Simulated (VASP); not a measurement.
Input of a VASP 6.6.1 run:

The input INCAR:

```
SYSTEM = Si3Ge
PREC = Accurate ; ENCUT = 500
EDIFF = 1E-6 ; ISMEAR = 0
SIGMA = 0.02 ; LREAL = .FALSE.
LASPH = .TRUE. ; NELM = 120
ALGO = Normal ; ISIF = 2
LWAVE = .FALSE. ; LCHARG = .FALSE.
GGA = PE ; ISYM = 0
NBANDS = 21 ; GGA_COMPAT = .FALSE.
```

The input KPOINTS:

```
Automatic mesh
0
G
  10 10 6
  0 0 0
```

File POSCAR:

```
Si3Ge
1.0
    3.9123760691      0.0000000000      0.0000000000
    0.0000000000      3.9123760691      0.0000000000
    0.0000000000      0.0000000000      5.5320638552
Si Ge
3 1
Direct
    0.0000000000      0.5000000000      0.7441286147
    0.5000000000      0.0000000000      0.2558713853
    0.5000000000      0.5000000000      0.5000000000
    0.0000000000      0.0000000000      0.0000000000
```

Potentials or basis: VASP PAW PBE potentials, release 64 (Si, Ge_d).

The run is started by

```bash
$ cat potpaw_PBE.64/Si/POTCAR potpaw_PBE.64/Ge_d/POTCAR > POTCAR
$ mpirun -np 1 vasp_std > vasp.out
```

What does it give for the pressure?

-0.1 GPa.

What does it give for the band gap on the k mesh?

0.38 eV (least direct gap 0.68 eV).

A k mesh can miss the band edges.

The PBE single point behind this (4 atoms in its input) took 5.6 min of wall time on one MPI rank of Intel Xeon Platinum 8488C (Sapphire Rapids). The host was shared with other jobs.
